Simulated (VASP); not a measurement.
# Cd5HgO6 (P-3m1) in VASP: a series of runs

Runs on Cd5HgO6. Level: PBE. Tasks: single point.

All numbers are computed with VASP 6.6.1; they aren't measurements. Logs are shortened: lines on timing, memory, paths and dates and some standing lists are left out, and cuts for length are marked.

## 1. The cell of the first run

It takes space group P-3m1 (No. 164, trigonal). Conventional cell: a = 3.387 Å, b = 3.387 Å, c = 16.644 Å, α = 90.00°, β = 90.00°, γ = 120.00°. Within 3.1 Å of Cd (site symmetry 3m) lie 6 O at 2.37 to 2.39 Å. Within 3.2 Å of Cd (site symmetry 3m) lie 6 O at 2.39 Å. Within 3.2 Å of Cd (site symmetry -3m) lie 6 O at 2.39 Å. Hg (site symmetry -3m) has 6 O at 2.47 Å and 6 Hg at 3.39 Å and 6 Cd at 3.45 Å within 3.5 Å. O (site symmetry 3m) has 3 Cd at 2.37 Å and 3 Hg at 2.47 Å within 3.1 Å. O (site symmetry 3m) has 6 Cd at 2.39 Å within 3.2 Å. O (site symmetry 3m) has 6 Cd at 2.39 Å within 3.2 Å.

## 2. Single point, PBE

INCAR

```
PREC = Accurate ; ENCUT = 520
EDIFF = 1E-6 ; ISMEAR = 0
SIGMA = 0.1 ; LREAL = False
LASPH = True ; NELM = 100
ALGO = Normal ; ISIF = 2
LWAVE = False ; LCHARG = False
GGA = PE ; NBANDS = 66
```

KPOINTS

```
Automatic mesh
0
Gamma
  6 6 1
```

POSCAR

```
Cd5HgO6
1.0
    3.3865891000      0.0000000000      0.0000000000
   -1.6932946000      2.9328722000      0.0000000000
    0.0000000000      0.0000000000     16.6440321000
Cd Hg O
5 1 6
Direct
    0.6666667000      0.3333333000      0.6705630000
    0.3333333000      0.6666667000      0.3294370000
    0.6666667000      0.3333333000      0.1646750000
    0.0000000000      0.0000000000      0.0000000000
    0.3333333000      0.6666667000      0.8353250000
    0.0000000000      0.0000000000      0.5000000000
    0.3333333000      0.6666667000      0.5902910000
    0.6666667000      0.3333333000      0.4097090000
    0.0000000000      0.0000000000      0.2469240000
    0.3333333000      0.6666667000      0.0823120000
    0.6666667000      0.3333333000      0.9176880000
    0.0000000000      0.0000000000      0.7530760000
```

Potentials or basis: VASP PAW PBE potentials, release 64 (Cd, Hg, O).

Run with:

```
> cat potpaw_PBE.64/Cd/POTCAR potpaw_PBE.64/Hg/POTCAR potpaw_PBE.64/O/POTCAR > POTCAR
> mpirun -np 1 vasp_std > vasp.out
```

OUTCAR:

```text
PREC = Accurate
   ENCUT = 520
   EDIFF = 1E-6
   ISMEAR = 0
   LREAL = False
   LASPH = True
   NELM = 100
   ISIF = 2
   GGA = PE

 ion  position               nearest neighbor table
   1  0.667  0.333  0.671-   7 2.37   7 2.37   7 2.37  12 2.39  12 2.39  12 2.39   5 3.37   5 3.37
                             5 3.37   6 3.45   6 3.45   6 3.45
   2  0.333  0.667  0.329-   8 2.37   8 2.37   8 2.37   9 2.39   9 2.39   9 2.39   3 3.37   3 3.37
                             3 3.37   6 3.45   6 3.45   6 3.45
   3  0.667  0.333  0.165-   9 2.39   9 2.39   9 2.39  10 2.39  10 2.39  10 2.39   4 3.37   4 3.37
                             4 3.37   2 3.37   2 3.37   2 3.37
   4  0.000  0.000  0.000-  10 2.39  11 2.39  11 2.39  10 2.39  11 2.39  10 2.39   3 3.37   5 3.37
                             5 3.37   3 3.37   3 3.37   5 3.37
   5  0.333  0.667  0.835-  12 2.39  12 2.39  12 2.39  11 2.39  11 2.39  11 2.39   4 3.37   4 3.37
                             4 3.37   1 3.37   1 3.37   1 3.37
   6  0.000  0.000  0.500-   7 2.47   8 2.47   8 2.47   7 2.47   8 2.47   7 2.47   1 3.45   2 3.45
                             2 3.45   1 3.45   1 3.45   2 3.45
   7  0.333  0.667  0.590-   1 2.37   1 2.37   1 2.37   6 2.47   6 2.47   6 2.47
   8  0.667  0.333  0.410-   2 2.37   2 2.37   2 2.37   6 2.47   6 2.47   6 2.47
   9  0.000  0.000  0.247-   3 2.39   3 2.39   3 2.39   2 2.39   2 2.39   2 2.39
  10  0.333  0.667  0.082-   4 2.39   4 2.39   4 2.39   3 2.39   3 2.39   3 2.39
  11  0.667  0.333  0.918-   4 2.39   4 2.39   4 2.39   5 2.39   5 2.39   5 2.39
  12  0.000  0.000  0.753-   5 2.39   5 2.39   5 2.39   1 2.39   1 2.39   1 2.39

  LATTYP: Found a hexagonal cell.
 ALAT       =     3.3865891000
 C/A-ratio  =     4.9146889713

  Lattice vectors:

 A1 = (   3.3865891000,   0.0000000000,   0.0000000000)
 A2 = (  -1.6932946000,   2.9328722000,   0.0000000000)
 A3 = (   0.0000000000,   0.0000000000,  16.6440321000)

Analysis of symmetry for initial positions (statically):
=====================================================================
 Subroutine PRICEL returns:
 Original cell was already a primitive cell.

 Routine SETGRP: Setting up the symmetry group for a
 hexagonal supercell.

 Subroutine GETGRP returns: Found 12 space group operations
 (whereof 12 operations were pure point group operations)
 out of a pool of 24 trial point group operations.

The static configuration has the point symmetry D_3d.

Analysis of symmetry for dynamics (positions and initial velocities):
=====================================================================
 Subroutine PRICEL returns:
 Original cell was already a primitive cell.

 Routine SETGRP: Setting up the symmetry group for a
 hexagonal supercell.

 Subroutine GETGRP returns: Found 12 space group operations
 (whereof 12 operations were pure point group operations)
 out of a pool of 24 trial point group operations.

The dynamic configuration has the point symmetry D_3d.

 Subroutine INISYM returns: Found 12 space group operations
 (whereof 12 operations are pure point group operations),
 and found     1 'primitive' translations

----------------------------------------------------------------------------------------

                                     Primitive cell

  volume of cell :     165.3157

  direct lattice vectors                    reciprocal lattice vectors
     3.386589100  0.000000000  0.000000000     0.295282354  0.170481351  0.000000000
    -1.693294600  2.932872200  0.000000000     0.000000000  0.340962692  0.000000000
     0.000000000  0.000000000 16.644032100     0.000000000  0.000000000  0.060081595

  length of vectors
     3.386589100  3.386589131 16.644032100     0.340962695  0.340962692  0.060081595

  position of ions in fractional coordinates (direct lattice)
     0.666666700  0.333333300  0.670563000
     0.333333300  0.666666700  0.329437000
     0.666666700  0.333333300  0.164675000
     0.000000000  0.000000000  0.000000000
     0.333333300  0.666666700  0.835325000
     0.000000000  0.000000000  0.500000000
     0.333333300  0.666666700  0.590291000
     0.666666700  0.333333300  0.409709000
     0.000000000  0.000000000  0.246924000
     0.333333300  0.666666700  0.082312000
     0.666666700  0.333333300  0.917688000
     0.000000000  0.000000000  0.753076000

  ion indices of the primitive-cell ions
   primitive index   ion index
                 1           1
                 2           2
                 3           3
                 4           4
                 5           5
                 6           6
                 7           7
                 8           8
                 9           9
                10          10
                11          11
                12          12

----------------------------------------------------------------------------------------

 KPOINTS: Automatic mesh

Automatic generation of k-mesh.
 Grid dimensions read from file:
 generate k-points for:    6    6    1

 Generating k-lattice:

  Cartesian coordinates                     Fractional coordinates (reciprocal lattice)
     0.049213726  0.028413558  0.000000000     0.166666667  0.000000000  0.000000000
     0.000000000  0.056827115  0.000000000     0.000000000  0.166666667  0.000000000
     0.000000000  0.000000000  0.060081595     0.000000000  0.000000000  1.000000000

  Length of vectors
     0.056827116  0.056827115  0.060081595

  Shift w.r.t. Gamma in fractional coordinates (k-lattice)
     0.000000000  0.000000000  0.000000000

 Subroutine IBZKPT returns following result:
 ===========================================

 Found      7 irreducible k-points:

 Following reciprocal coordinates:
            Coordinates               Weight
  0.000000  0.000000  0.000000      1.000000
  0.166667  0.000000  0.000000      6.000000
  0.333333  0.000000  0.000000      6.000000
  0.500000  0.000000  0.000000      3.000000
  0.166667  0.166667  0.000000      6.000000
  0.333333  0.166667  0.000000     12.000000
  0.333333  0.333333  0.000000      2.000000
   k-points           NKPTS =      7   k-points in BZ     NKDIM =      7   number of bands    NBANDS=     66
   number of dos      NEDOS =    301   number of ions     NIONS =     12
   total plane-waves  NPLWV =  98784
   dimension x,y,z NGX =    28 NGY =   28 NGZ =  126
   dimension x,y,z NGXF=    56 NGYF=   56 NGZF=  252
   ions per type =               5   1   6
   NGX,Y,Z   is equivalent  to a cutoff of  13.75, 13.75, 12.59 a.u.
   NGXF,Y,Z  is equivalent  to a cutoff of  27.49, 27.49, 25.17 a.u.
 SYSTEM =  unknown system
   PREC   = accura    normal or accurate (medium, high low for compatibility)
   ISTART =      0    job   : 0-new  1-cont  2-samecut
   ICHARG =      2    charge: 1-file 2-atom 10-const
   ISPIN  =      1    spin polarized calculation?
   LNONCOLLINEAR =      F non collinear calculations
   LSORBIT =      F    spin-orbit coupling
   LASPH  =      T    aspherical Exc in radial PAW
   ENCUT  =  520.0 eV  38.22 Ry    6.18 a.u.   6.30  6.30 30.95*2*pi/ulx,y,z
   NELM   =    100;   NELMIN=  2; NELMDL= -5     # of ELM steps
   EDIFF  = 0.1E-05   stopping-criterion for ELM
   LREAL  =      F    real-space projection
   EDIFFG = 0.1E-04   stopping-criterion for IOM
   NSW    =      0    number of steps for IOM
   IBRION =     -1    ionic relax: 0-MD 1-quasi-New 2-CG
   NFREE  =      0    steps in history (QN), initial steepest desc. (CG)
   ISIF   =      2    stress and relaxation
   ISYM   =      2    0-nonsym 1-usesym 2-fastsym
   POTIM  = 0.5000    time-step for ionic-motion
   TEBEG  =    0.0;   TEEND  =   0.0 temperature during run
   PSTRESS=    0.0 pullay stress
   NELECT =     108.0000    total number of electrons
   NUPDOWN=      -1.0000    fix difference up-down
   EMIN   =  10.00;   EMAX   =-10.00  energy-range for DOS
   EFERMI =   0.00;   METHOD = LEGACY
   ISMEAR =     0;   SIGMA  =   0.10  broadening in eV -4-tet -1-fermi 0-gaus
   EFERMI_NEDOS =   21; number of points for ismear=-14 and -15
   IALGO  =     38    algorithm
   IMIX   =      4    mixing-type and parameters
     AMIX     =   0.40;   BMIX     =  1.00
     AMIX_MAG =   1.60;   BMIX_MAG =  1.00
  volume/ion in A,a.u.               =      13.78        92.97
  Fermi-wavevector in a.u.,A,eV,Ry     =   1.420511  2.684377 27.454547  2.017852
  Thomas-Fermi vector in A             =   2.541419
   LORBIT       =      0    0 simple, 1 ext, 2 COOP (PROOUT), +10 PAW based schemes
   GGA     = PE    functional components
   LHFCALC =     F    Hartree Fock is set to
   AEXX    =    0.0000 exact exchange contribution
   IVDW    =     0    specifies the selected vdW correction
   LEPSILON=     F    determine dielectric tensor
   LRPA    =     F    only Hartree local field effects (RPA)
 non-spin polarized calculation
 Gauss-broadening in eV      SIGMA  =   0.10
  energy-cutoff  :      520.00
  volume of cell :      165.32
 maximum number of plane-waves:      4477
 NGX is ok and might be reduce to    28
   NGX = 13   NGY = 13   NGZ = 61

 number of electron     108.0000006 magnetization

 Free energy of the ion-electron system (eV)
  ---------------------------------------------------
  ext. energy  EPLUGINS =         0.00000000
  ---------------------------------------------------
  free energy    TOTEN  =       -43.99712347 eV

  energy without entropy =      -43.99021598  energy(sigma->0) =      -43.99366973

 E-fermi :   1.7994     XC(G=0): -11.4202

 val. band max:        1.7264805801   @ k =   0.5000   0.0000   0.0000
 cond. band min:       2.7000064735   @ k =   0.1667   0.0000   0.0000
 fundamental gap:      0.9735258934
 Fermi energy:         1.7993546839

 k-point     1 :       0.0000    0.0000    0.0000
  band No.  band energies     occupation
      1     -15.4239      2.00000
      2     -15.2525      2.00000
      3     -15.2446      2.00000
      4     -14.9402      2.00000
      5     -14.8584      2.00000
      6     -14.6889      2.00000
[... 472 lines left out ...]
     65       8.9952      0.00000
     66       9.1246      0.00000

------------------------ aborting loop because EDIFF is reached ----------------------------------------

  FORCE on cell =-STRESS in cart. coord.  units (eV):
  Direction    XX          YY          ZZ          XY          YZ          ZX
  --------------------------------------------------------------------------------------
  -------------------------------------------------------------------------------------
  Total        1.1631542      1.1631542      1.1608715     -0.0000000      0.0000000      0.0000000
  in kB       11.2728487     11.2728487     11.2507263     -0.0000002      0.0000000      0.0000000
  external PRESSURE =      11.2654746 kB  Pullay stress =       0.0000000 kB

 VOLUME and BASIS-vectors are now :
 -----------------------------------------------------------------------------
  energy-cutoff  :      520.00
  volume of cell :      165.32
      direct lattice vectors                 reciprocal lattice vectors
     3.386589100  0.000000000  0.000000000     0.295282354  0.170481351  0.000000000
    -1.693294600  2.932872200  0.000000000     0.000000000  0.340962692  0.000000000
     0.000000000  0.000000000 16.644032100     0.000000000  0.000000000  0.060081595

 POSITION                                       TOTAL-FORCE (eV/Angst)
 -----------------------------------------------------------------------------------
      1.69329      0.97762     11.16087        -0.000000      0.000000      0.006006
     -0.00000      1.95525      5.48316         0.000000     -0.000000     -0.006006
      1.69329      0.97762      2.74086        -0.000000      0.000000     -0.001246
      0.00000      0.00000      0.00000        -0.000000      0.000000     -0.000000
     -0.00000      1.95525     13.90318         0.000000     -0.000000      0.001246
      0.00000      0.00000      8.32202        -0.000000      0.000000     -0.000000
     -0.00000      1.95525      9.82482         0.000000      0.000000     -0.013631
      1.69329      0.97762      6.81921        -0.000000     -0.000000      0.013631
      0.00000      0.00000      4.10981        -0.000000     -0.000000     -0.000612
     -0.00000      1.95525      1.37000        -0.000000      0.000000      0.001219
      1.69329      0.97762     15.27403         0.000000     -0.000000     -0.001219
      0.00000      0.00000     12.53422        -0.000000      0.000000      0.000612
 -----------------------------------------------------------------------------------
    total drift:                                0.000000     -0.000000      0.000000

  FREE ENERGIE OF THE ION-ELECTRON SYSTEM (eV)
  ---------------------------------------------------
  free  energy   TOTEN  =       -43.9971234732 eV

  energy  without entropy=      -43.9902159772  energy(sigma->0) =      -43.99366973
```

Run time: 85 s. Hardware: 1 thread of AMD EPYC 9R45 (Zen 5), shared host; peak memory 0.3 GiB.

What came out:

| Property | Result |
| --- | --- |
| Free energy | -43.9971 eV |
| Pressure | 1.1 GPa |
| Largest force | 0.014 eV/Å |
| Band gap on the k mesh | zero (bands 54 and 55 overlap by 0.03 eV) |

Forces on the atoms (eV/Å):
```
Cd   0.000  0.000  0.006
Cd   0.000  0.000 -0.006
Cd   0.000  0.000 -0.001
Cd   0.000  0.000  0.000
Cd   0.000  0.000  0.001
Hg   0.000  0.000  0.000
O    0.000  0.000 -0.014
O    0.000  0.000  0.014
O    0.000  0.000 -0.001
O    0.000  0.000  0.001
O    0.000  0.000 -0.001
O    0.000  0.000  0.001
```

Levels at points of the mesh, in eV from the Fermi level:
| k point | band 50 | band 51 | band 52 | band 53 | band 54 | band 55 | band 56 | band 57 | band 58 | band 59 |
| --- | --- | --- | --- | --- | --- | --- | --- | --- | --- | --- |
| (0.00, 0.00, 0.00) | -0.44 | -0.44 | -0.38 | -0.38 | -0.10 | -0.10 | 0.96 | 1.22 | 3.07 | 3.22 |
| (0.50, 0.00, 0.00) | -0.94 | -0.64 | -0.58 | -0.09 | -0.07 | 2.40 | 3.95 | 4.15 | 4.42 | 4.97 |

Caveat: the k points lie up to 0.38 Å⁻¹ apart; semilocal functionals underestimate gaps, and a narrow one can read as zero; spin-orbit coupling is left out, which moves the levels of the heavy elements.

## 3. Single point, PBE

INCAR

```
ALGO = Normal ; EDIFF = 1E-6
ENCUT = 520 ; GGA = PE
ISIF = 2 ; ISMEAR = 0
LASPH = True ; LCHARG = False
LREAL = False ; LWAVE = False
NBANDS = 66 ; NELM = 100
PREC = Accurate ; SIGMA = 0.2
```

KPOINTS

```
k-points
0
Gamma
  6 6 2
```

POSCAR

```
Cd5HgO6
1.0
    3.3865891042      0.0000000289      0.0000000000
   -1.6932945771      2.9328721820      0.0000000000
    0.0000000000      0.0000000000     16.6440321000
Cd Hg O
5 1 6
Direct
    0.6666666667      0.3333333333      0.6705630000
    0.3333333333      0.6666666667      0.3294370000
    0.6666666667      0.3333333333      0.1646750000
    0.0000000000      0.0000000000      0.0000000000
    0.3333333333      0.6666666667      0.8353250000
    0.0000000000      0.0000000000      0.5000000000
    0.3333333333      0.6666666667      0.5902910000
    0.6666666667      0.3333333333      0.4097090000
    0.0000000000      0.0000000000      0.2469240000
    0.3333333333      0.6666666667      0.0823120000
    0.6666666667      0.3333333333      0.9176880000
    0.0000000000      0.0000000000      0.7530760000
```

Potentials or basis: VASP PAW PBE potentials, release 64 (Cd, Hg, O).

Run with:

```
> cat potpaw_PBE.64/Cd/POTCAR potpaw_PBE.64/Hg/POTCAR potpaw_PBE.64/O/POTCAR > POTCAR
> mpirun -np 1 vasp_std > vasp.out
```

Run time: 2.3 min. Hardware: 1 thread of AMD EPYC 9R45 (Zen 5), shared host; peak memory 0.34 GiB.

Results (log left out):

- Free energy: -43.9970 eV
- Pressure: 1.1 GPa
- Largest force: 0.016 eV/Å
- Band gap on the k mesh: zero (bands 54 and 55 overlap by 0.08 eV)

Forces in eV/Å, atoms in the order of the input:
```
Cd   0.000  0.000  0.009
Cd   0.000  0.000 -0.009
Cd   0.000  0.000 -0.005
Cd   0.000  0.000  0.000
Cd   0.000  0.000  0.005
Hg   0.000  0.000  0.000
O    0.000  0.000 -0.016
O    0.000  0.000  0.016
O    0.000  0.000  0.003
O    0.000  0.000  0.003
O    0.000  0.000 -0.003
O    0.000  0.000 -0.003
```

Levels at points of the mesh, in eV from the Fermi level:
```csv
k point,band 51,band 52,band 53,band 54,band 55,band 56,band 57,band 58
"(0.00, 0.00, 0.00)",-0.53,-0.47,-0.47,-0.19,-0.19,0.87,1.13,2.98
"(0.50, 0.00, 0.00)",-0.72,-0.67,-0.18,-0.16,2.31,3.86,4.06,4.33
"(0.00, 0.00, 0.50)",-0.31,-0.31,-0.30,-0.24,-0.24,0.02,1.97,2.20
"(0.50, 0.00, 0.50)",-0.50,-0.38,-0.36,-0.28,2.33,3.72,4.25,4.50
```

Caveat: semilocal functionals underestimate gaps, and a narrow one can read as zero; spin-orbit coupling is left out, which moves the levels of the heavy elements.

The gap in the log of VASP goes by the Fermi energy; the results here count the filled bands.